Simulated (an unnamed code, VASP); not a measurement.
**Re in VASP and in the unnamed code**

```
CELL_PARAMETERS angstrom
2.73919 0.00000 0.00000
-1.36959 2.37221 0.00000
0.00000 0.00000 4.41187
ATOMIC_POSITIONS crystal
Re 0.33333 0.66667 0.25000
Re 0.66667 0.33333 0.75000
```

Alike in both runs: task single point; functional LDA; k mesh 13 × 13 × 7; no spin polarisation.

```csv
,VASP,unnamed code
version,VASP 6.6.1,unnamed code
potentials or method,"VASP PAW LDA potentials, release 64 (Re), cutoff 600 eV","plane waves (420 eV) with PAW, scalar-relativistic"
occupations,"methfessel-paxton of order 1, width 0.3 eV","cold, width 0.3 eV"
valence electrons in the cell,14,30
```

```csv
,VASP,unnamed code,unnamed code less VASP
pressure (GPa),1.4,-0.2,-1.68
"traceless stress, the component that is largest in VASP (GPa)",0.10,0.46,+0.355
```

LDA's correlation is that of Perdew and Zunger in VASP and of Perdew and Wang (1992) in the unnamed code. VASP's potentials hold 14 valence electrons a cell and the unnamed code's 30, so a difference there can come from the potentials and not from the codes.

Neither program's run includes spin-orbit coupling.

How long it took:

|  | VASP | unnamed code |
| --- | --- | --- |
| wall time | not given | 0.91 s |
| run on | 1 core | 2 threads |
| processor | Intel Xeon 6975P-C (Granite Rapids) | Intel Xeon 6975P-C (Granite Rapids) |
| launch command | `mpirun -np 1 vasp_std > vasp.out` | `dft run input.yaml --threads 2 --pin off --max-ram 5120MiB --backend cpu --events-out ev --progress --plain --runs-dir out` |

Each run was timed once on a shared host, so it is rough. A run may also have computed things that aren't shown. The unnamed code was a development build.
